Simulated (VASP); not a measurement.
# TaN (P-6m2) in VASP: further runs

The runs below take TaN through single point, relaxation of shape and atoms at fixed volume, with PBE.

Everything below comes from runs of VASP 6.6.1. Logs are shortened: lines on timing, memory, paths and dates and some standing lists are left out, and cuts for length are marked.

## 1. The cell of the first run

Symmetry: P-6m2, No. 187, hexagonal system. The conventional cell has a = 2.929 Å, b = 2.929 Å, c = 2.880 Å, α = 90.00°, β = 90.00°, γ = 120.00°. Ta (site symmetry -6m2) has 6 N at 2.22 Å and 8 Ta at 2.88 to 2.93 Å within 3.0 Å. Within 3.0 Å of N (site symmetry -6m2) lie 6 Ta at 2.22 Å and 8 N at 2.88 to 2.93 Å.

## 2. Single point, PBE (10.70 Å³/atom)

The input, INCAR:

```
  ALGO = Normal
  EDIFF = 1E-7
  ENCUT = 520
  GGA = PE
  ISIF = 2
  ISMEAR = -1
  LASPH = T
  LCHARG = T
  LELF = T
  LREAL = F
  LVHAR = T
  LWAVE = F
  NBANDS = 15
  NELM = 80
  PREC = Accurate
  SIGMA = 0.15
```

The input, KPOINTS:

```
k-points
0
Gamma
  18 18 14
```

The input, POSCAR:

```
TaN
1.0
    2.9294843486      0.0000000000      0.0000000000
   -1.4647421743      2.5370078658      0.0000000000
    0.0000000000      0.0000000000      2.8802346043
Ta N
1 1
Direct
    0.3333333333      0.6666666667      0.5000000000
    0.0000000000      0.0000000000      0.0000000000
```

Potentials or basis: VASP PAW PBE potentials, release 64 (Ta_pv, N).

On the command line:

```
> cat potpaw_PBE.64/Ta_pv/POTCAR potpaw_PBE.64/N/POTCAR > POTCAR
> mpirun -np 1 vasp_std > vasp.out
```

OUTCAR:

```text
EDIFF = 1E-7
   ENCUT = 520
   GGA = PE
   ISIF = 2
   ISMEAR = -1
   LASPH = T
   LREAL = F
   NELM = 80
   PREC = Accurate

 ion  position               nearest neighbor table
   1  0.333  0.667  0.500-   2 2.22   2 2.22   2 2.22   2 2.22   2 2.22   2 2.22
   2  0.000  0.000  0.000-   1 2.22   1 2.22   1 2.22   1 2.22   1 2.22   1 2.22

  LATTYP: Found a hexagonal cell.
 ALAT       =     2.9294843486
 C/A-ratio  =     0.9831882548

  Lattice vectors:

 A1 = (   2.9294843486,   0.0000000000,   0.0000000000)
 A2 = (  -1.4647421743,   2.5370078658,   0.0000000000)
 A3 = (   0.0000000000,   0.0000000000,   2.8802346043)

Analysis of symmetry for initial positions (statically):
=====================================================================
 Subroutine PRICEL returns:
 Original cell was already a primitive cell.

 Routine SETGRP: Setting up the symmetry group for a
 hexagonal supercell.

 Subroutine GETGRP returns: Found 12 space group operations
 (whereof 12 operations were pure point group operations)
 out of a pool of 24 trial point group operations.

The static configuration has the point symmetry D_3h.

Analysis of symmetry for dynamics (positions and initial velocities):
=====================================================================
 Subroutine PRICEL returns:
 Original cell was already a primitive cell.

 Routine SETGRP: Setting up the symmetry group for a
 hexagonal supercell.

 Subroutine GETGRP returns: Found 12 space group operations
 (whereof 12 operations were pure point group operations)
 out of a pool of 24 trial point group operations.

The dynamic configuration has the point symmetry D_3h.

 Subroutine INISYM returns: Found 12 space group operations
 (whereof 12 operations are pure point group operations),
 and found     1 'primitive' translations

----------------------------------------------------------------------------------------

                                     Primitive cell

  volume of cell :      21.4063

  direct lattice vectors                    reciprocal lattice vectors
     2.929484349  0.000000000  0.000000000     0.341357004  0.197082558  0.000000000
    -1.464742174  2.537007866  0.000000000     0.000000000  0.394165116  0.000000000
     0.000000000  0.000000000  2.880234604     0.000000000  0.000000000  0.347193940

  length of vectors
     2.929484349  2.929484349  2.880234604     0.394165116  0.394165116  0.347193940

  position of ions in fractional coordinates (direct lattice)
     0.333333333  0.666666667  0.500000000
     0.000000000  0.000000000  0.000000000

  ion indices of the primitive-cell ions
   primitive index   ion index
                 1           1
                 2           2

----------------------------------------------------------------------------------------

 KPOINTS: k-points

Automatic generation of k-mesh.
 Grid dimensions read from file:
 generate k-points for:   18   18   14

 Generating k-lattice:

  Cartesian coordinates                     Fractional coordinates (reciprocal lattice)
     0.018964278  0.010949031  0.000000000     0.055555556  0.000000000  0.000000000
     0.000000000  0.021898062  0.000000000     0.000000000  0.055555556  0.000000000
     0.000000000  0.000000000  0.024799567     0.000000000  0.000000000  0.071428571

  Length of vectors
     0.021898062  0.021898062  0.024799567

  Shift w.r.t. Gamma in fractional coordinates (k-lattice)
     0.000000000  0.000000000  0.000000000

 Subroutine IBZKPT returns following result:
 ===========================================

 Found    296 irreducible k-points:

 Following reciprocal coordinates:
            Coordinates               Weight
  0.000000  0.000000  0.000000      1.000000
  0.055556  0.000000  0.000000      6.000000
  0.111111  0.000000  0.000000      6.000000
  0.166667 -0.000000  0.000000      6.000000
  0.222222  0.000000  0.000000      6.000000
  0.277778  0.000000  0.000000      6.000000
[... 16 lines left out ...]
  0.333333  0.111111  0.000000     12.000000
  0.388889  0.111111  0.000000     12.000000
 [... further k-points ...]
   k-points           NKPTS =    296   k-points in BZ     NKDIM =    296   number of bands    NBANDS=     15
   number of dos      NEDOS =    301   number of ions     NIONS =      2
   total plane-waves  NPLWV =  13824
   dimension x,y,z NGX =    24 NGY =   24 NGZ =   24
   dimension x,y,z NGXF=    48 NGYF=   48 NGZF=   48
   ions per type =               1   1
   NGX,Y,Z   is equivalent  to a cutoff of  13.62, 13.62, 13.85 a.u.
   NGXF,Y,Z  is equivalent  to a cutoff of  27.24, 27.24, 27.71 a.u.
 SYSTEM =  unknown system
   PREC   = accura    normal or accurate (medium, high low for compatibility)
   ISTART =      0    job   : 0-new  1-cont  2-samecut
   ICHARG =      2    charge: 1-file 2-atom 10-const
   ISPIN  =      1    spin polarized calculation?
   LNONCOLLINEAR =      F non collinear calculations
   LSORBIT =      F    spin-orbit coupling
   LASPH  =      T    aspherical Exc in radial PAW
   ENCUT  =  520.0 eV  38.22 Ry    6.18 a.u.   5.45  5.45  5.36*2*pi/ulx,y,z
   NELM   =     80;   NELMIN=  2; NELMDL= -5     # of ELM steps
   EDIFF  = 0.1E-06   stopping-criterion for ELM
   LREAL  =      F    real-space projection
   EDIFFG = 0.1E-05   stopping-criterion for IOM
   NSW    =      0    number of steps for IOM
   IBRION =     -1    ionic relax: 0-MD 1-quasi-New 2-CG
   NFREE  =      0    steps in history (QN), initial steepest desc. (CG)
   ISIF   =      2    stress and relaxation
   ISYM   =      2    0-nonsym 1-usesym 2-fastsym
   POTIM  = 0.5000    time-step for ionic-motion
   TEBEG  =    0.0;   TEEND  =   0.0 temperature during run
   PSTRESS=    0.0 pullay stress
   NELECT =      16.0000    total number of electrons
   NUPDOWN=      -1.0000    fix difference up-down
   EMIN   =  10.00;   EMAX   =-10.00  energy-range for DOS
   EFERMI =   0.00;   METHOD = LEGACY
   ISMEAR =    -1;   SIGMA  =   0.15  broadening in eV -4-tet -1-fermi 0-gaus
   EFERMI_NEDOS =   21; number of points for ismear=-14 and -15
   IALGO  =     38    algorithm
   IMIX   =      4    mixing-type and parameters
     AMIX     =   0.40;   BMIX     =  1.00
     AMIX_MAG =   1.60;   BMIX_MAG =  1.00
  volume/ion in A,a.u.               =      10.70        72.23
  Fermi-wavevector in a.u.,A,eV,Ry     =   1.485712  2.807588 30.032673  2.207339
  Thomas-Fermi vector in A             =   2.599089
   LORBIT       =      0    0 simple, 1 ext, 2 COOP (PROOUT), +10 PAW based schemes
   GGA     = PE    functional components
   LHFCALC =     F    Hartree Fock is set to
   AEXX    =    0.0000 exact exchange contribution
   IVDW    =     0    specifies the selected vdW correction
   LEPSILON=     F    determine dielectric tensor
   LRPA    =     F    only Hartree local field effects (RPA)
 non-spin polarized calculation
  energy-cutoff  :      520.00
  volume of cell :       21.41
 maximum number of plane-waves:       599
 NGX is ok and might be reduce to    24

 number of electron      16.0000000 magnetization

 Free energy of the ion-electron system (eV)
  ---------------------------------------------------
  ext. energy  EPLUGINS =         0.00000000
  ---------------------------------------------------
  free energy    TOTEN  =       -22.43752620 eV

  energy without entropy =      -22.42829735  energy(sigma->0) =      -22.43291178

 E-fermi :   8.3580     XC(G=0): -13.3832

 val. band max:        8.3472947993   @ k =   0.0556   0.0000   0.5000
 cond. band min:       8.3787265125   @ k =   0.0556   0.0000   0.4286
 fundamental gap:      0.0314317132
 Fermi energy:         8.3580310963

 k-point     1 :       0.0000    0.0000    0.0000
  band No.  band energies     occupation
      1     -26.5063      2.00000
      2     -26.2311      2.00000
      3     -26.2311      2.00000
      4      -9.5060      2.00000
      5       3.7462      2.00000
      6       3.7462      2.00000
      7       4.0813      2.00000
      8       5.3771      2.00000
      9      10.6026      0.00000
     10      11.9309      0.00000
     11      11.9309      0.00000
     12      12.3663      0.00000
     13      12.3663      0.00000
     14      21.4690      0.00000
     15      21.7712      0.00000

 k-point     2 :       0.0556    0.0000    0.0000
  band No.  band energies     occupation
      1     -26.5019      2.00000
      2     -26.2660      2.00000
      3     -26.2385      2.00000
      4      -9.4406      2.00000
      5       3.5370      2.00000
      6       3.7958      2.00000
      7       4.1822      2.00000
      8       5.2819      2.00000
      9      10.8466      0.00000
     10      11.7895      0.00000
     11      11.9406      0.00000
     12      12.3323      0.00000
     13      12.4552      0.00000
     14      21.4646      0.00000
     15      21.7670      0.00000

 k-point     3 :       0.1111    0.0000    0.0000
  band No.  band energies     occupation
      1     -26.4892      2.00000
      2     -26.3652      2.00000
      3     -26.2597      2.00000
      4      -9.2517      2.00000
      5       3.0404      2.00000
      6       3.9370      2.00000
      7       4.4224      2.00000
      8       5.0228      2.00000
      9      11.3176      0.00000
     10      11.5884      0.00000
     11      11.9790      0.00000
     12      12.2360      0.00000
     13      12.6870      0.00000
     14      21.4476      0.00000
     15      21.7566      0.00000
[... 343 lines left out ...]
 k-point    23 :       0.3333    0.1111    0.0000
  band No.  band energies     occupation
      1     -27.1527      2.00000
      2     -26.5169      2.00000
      3     -26.3708      2.00000
      4      -7.3866      2.00000
      5       0.4038      2.00000
      6       3.2848      2.00000
      7       4.1773      2.00000
      8       5.9731      2.00000
      9      10.7278      0.00000
     10      10.7924      0.00000
     11      13.2208      0.00000
     12      14.3427      0.00000
     13      16.0969      0.00000
     14      21.4780      0.00000
     15      21.7673      0.00000

 k-point    24 :       0.3889    0.1111    0.0000
  band No.  band energies     occupation
      1     -27.2266      2.00000
      2     -26.5434      2.00000
      3     -26.3586      2.00000
      4      -7.1753      2.00000
      5       0.2122      2.00000
      6       3.1464      2.00000
      7       4.0501      2.00000
      8       6.0252      2.00000
      9      10.6536      0.00000
     10      11.4209      0.00000
     11      12.9396      0.00000
     12      14.4215      0.00000
     13      16.9884      0.00000
     14      20.5510      0.00000
     15      21.7274      0.00000

 [... further k-points ...]

------------------------ aborting loop because EDIFF is reached ----------------------------------------

  FORCE on cell =-STRESS in cart. coord.  units (eV):
  Direction    XX          YY          ZZ          XY          YZ          ZX
  --------------------------------------------------------------------------------------
  -------------------------------------------------------------------------------------
  Total        1.0388485      1.0388485      1.0626927      0.0000000     -0.0000000      0.0000000
  in kB       77.7538568     77.7538568     79.5385019      0.0000000     -0.0000000      0.0000000
  external PRESSURE =      78.3487385 kB  Pullay stress =       0.0000000 kB

 VOLUME and BASIS-vectors are now :
 -----------------------------------------------------------------------------
  energy-cutoff  :      520.00
  volume of cell :       21.41
      direct lattice vectors                 reciprocal lattice vectors
     2.929484349  0.000000000  0.000000000     0.341357004  0.197082558  0.000000000
    -1.464742174  2.537007866  0.000000000     0.000000000  0.394165116  0.000000000
     0.000000000  0.000000000  2.880234604     0.000000000  0.000000000  0.347193940

 POSITION                                       TOTAL-FORCE (eV/Angst)
 -----------------------------------------------------------------------------------
     -0.00000      1.69134      1.44012        -0.000000      0.000000      0.000000
      0.00000      0.00000      0.00000         0.000000     -0.000000      0.000000
 -----------------------------------------------------------------------------------
    total drift:                                0.000000     -0.000000     -0.000000

  FREE ENERGIE OF THE ION-ELECTRON SYSTEM (eV)
  ---------------------------------------------------
  free  energy   TOTEN  =       -22.4375262045 eV

  energy  without entropy=      -22.4282973509  energy(sigma->0) =      -22.43291178
```

Run time: 3.2 min. Hardware: 1 thread of AMD EPYC 7R43 (Zen 3), shared host; peak memory 0.18 GiB.

What came out:

```yaml
Free_energy: -22.4375 eV
Pressure: 7.8 GPa
Band_gap_on_the_k_mesh: zero (bands 8 and 9 overlap by 0.30 eV)
```

Stress tensor (GPa, compression positive):
```
7.78 0.00 0.00
0.00 7.78 0.00
0.00 0.00 7.95
```

Caveat: the cell stands under pressure; spin-orbit coupling is left out, which moves the levels of the heavy elements.

[end of part 1 of 2]

The gap in the log of VASP goes by the Fermi energy; the results here count the filled bands.